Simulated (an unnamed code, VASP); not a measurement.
Two plane-wave programs on GaN

The input INCAR:

```
ALGO = Normal
EDIFF = 1E-7
ENCUT = 520
GGA = PE
ISIF = 2
ISMEAR = 0
LASPH = True
LCHARG = False
LREAL = False
LWAVE = False
NBANDS = 66
NELM = 60
PREC = Accurate
SIGMA = 0.05
```

File KPOINTS:

```
k-points
0
Gamma
  13 13 3
```

File POSCAR:

```
GaN
1.0
    2.1341311777     -2.1341311777      0.0000000000
    2.1341311777      0.0000000000     -2.1341311777
    9.1138749798      9.1138749798      9.1138749798
Ga N
6 6
Direct
    1.0000000000      0.0000000000      0.3512443141
    0.3333333333      0.3333333333      0.1951357301
    0.6666666667      0.6666666667      0.5073528982
    1.0000000000      1.0000000000      0.8195700663
    0.3333333333      0.3333333333      0.6634614823
    0.6666666667      0.6666666667      0.0390271460
    0.6666666667      0.6666666667      0.2731900221
    0.0000000000      0.0000000000      0.1170814380
    0.3333333333      0.3333333333      0.4292986062
    0.6666666667      0.6666666667      0.7415157743
    1.0000000000      1.0000000000      0.5854071902
    0.3333333333      0.3333333333      0.8976243584
```

Input for the unnamed code:

```yaml
crystal:
  lattice:
    - [2.1341311777, -2.1341311777, 0.0]
    - [2.1341311777, 0.0, -2.1341311777]
    - [9.1138749798, 9.1138749798, 9.1138749798]
  atoms:
    - { symbol: Ga, position: [1.0, 0.0, 0.3512443141] }
    - { symbol: Ga, position: [0.3333333333, 0.3333333333, 0.1951357301] }
    - { symbol: Ga, position: [0.6666666667, 0.6666666667, 0.5073528982] }
    - { symbol: Ga, position: [1.0, 1.0, 0.8195700663] }
    - { symbol: Ga, position: [0.3333333333, 0.3333333333, 0.6634614823] }
    - { symbol: Ga, position: [0.6666666667, 0.6666666667, 0.039027146] }
    - { symbol: "N", position: [0.6666666667, 0.6666666667, 0.2731900221] }
    - { symbol: "N", position: [0.0, 0.0, 0.117081438] }
    - { symbol: "N", position: [0.3333333333, 0.3333333333, 0.4292986062] }
    - { symbol: "N", position: [0.6666666667, 0.6666666667, 0.7415157743] }
    - { symbol: "N", position: [1.0, 1.0, 0.5854071902] }
    - { symbol: "N", position: [0.3333333333, 0.3333333333, 0.8976243584] }
basis:
  ecutwfc: 420
kpoints:
  mp_grid: { grid: [13, 13, 3] }
hamiltonian:
  xc: pbe
scf:
  occupations: { method: gaussian, width: 0.05 }
output:
  forces: true
  stress: true
  eigenvalues: true
```

Alike in both runs: task single point; functional PBE; k mesh 13 × 13 × 3; occupations gaussian, width 0.05 eV; no spin polarisation.

|  | VASP | unnamed code |
| --- | --- | --- |
| version | VASP 6.6.1 | unnamed code |
| potentials or method | VASP PAW PBE potentials, release 64 (Ga_d, N), cutoff 520 eV | scalar-relativistic, plane waves, PAW |
| valence electrons in the cell | 108 | 108 |

VASP gave:

| Quantity | Value |
| --- | --- |
| gap on the k mesh at the Fermi level (eV) | none |
| pressure (GPa) | -0.5 |
| traceless stress, the component that is largest in VASP (GPa) | -3.58 |
| rms of the force components (eV/Å) | 0.559 |

Question: Which values does the unnamed code return?

Answer: gap on the k mesh at the Fermi level (eV): none; pressure (GPa): -1.1; traceless stress, the component that is largest in VASP (GPa): -3.58; rms of the force components (eV/Å): 0.554.

Atom by atom the forces differ by 0.010 eV/Å (rms over components). A gap of «none» marks a metal or a gap that the smearing closes. The functional is the same, so the differences come from potentials, cutoffs and numerics.

Cost of the runs:

- unnamed code: 36 s of wall time on 2 threads of an Arm Neoverse V1, started by `dft run input.yaml --threads 2 --pin off --max-ram 5120MiB --backend cpu --events-out ev --progress --plain --runs-dir out`.

Each time is that of a single run on a shared host, so it is rough. A run may also have computed things that aren't shown. The unnamed code was a development build.
